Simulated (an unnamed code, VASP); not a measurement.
Two plane-wave programs on TaN

```
Ta N
1.0
     2.92399    0.00000    0.00000
    -1.46199    2.53225    0.00000
     0.12918    0.00000    2.87073
Ta N
1 1
Direct
  0.33295 0.66590 0.50000
  0.00038 0.00077 0.00000
```

Change from the starting cell: shear of c along a, cell held, atoms relaxed: +4.5 %.

Alike in both runs: functional PBEsol; k mesh 24 × 24 × 18; occupations gaussian, width 0.1 eV; no spin polarisation.

The unnamed code relaxed the structure, and its values are those at the end. VASP's run is a single point on that final structure, the one shown.

|  | VASP | unnamed code |
| --- | --- | --- |
| version | VASP 6.6.1 | unnamed code |
| potentials or method | VASP PAW PBE potentials, release 64 (Ta_pv, N) | scalar-relativistic, plane waves, PAW |
| plane-wave cutoff (eV) | 520 | 420 |
| valence electrons in the cell | 16 | 18 |

|  | VASP | unnamed code | unnamed code less VASP |
| --- | --- | --- | --- |
| gap on the k mesh at the Fermi level (eV) | none | none | - |
| pressure (GPa) | 1.5 | 0.6 | -0.86 |

VASP's potentials were made for PBE, not for PBEsol. A gap of «none» marks a metal or a gap that the smearing closes. The functional is the same, so the differences come from potentials, cutoffs and numerics. VASP's potentials hold 16 valence electrons a cell and the unnamed code's 18, so a difference there can come from the potentials and not from the codes. The unnamed code's warnings: stress scf threshold loose.

Neither program's run includes spin-orbit coupling.

Cost of the runs:

- unnamed code: 114 s of wall time on 1 thread of an Intel Xeon 6975P-C (Granite Rapids), started by `dft run input.yaml --threads 1 --pin off --max-ram 2560MiB --backend cpu --events-out ev --progress --plain --runs-dir out`.

Each time is that of a single run on a shared host, so it is rough. The unnamed code's time covers its whole relaxation, of 3 steps. The unnamed code was a development build.
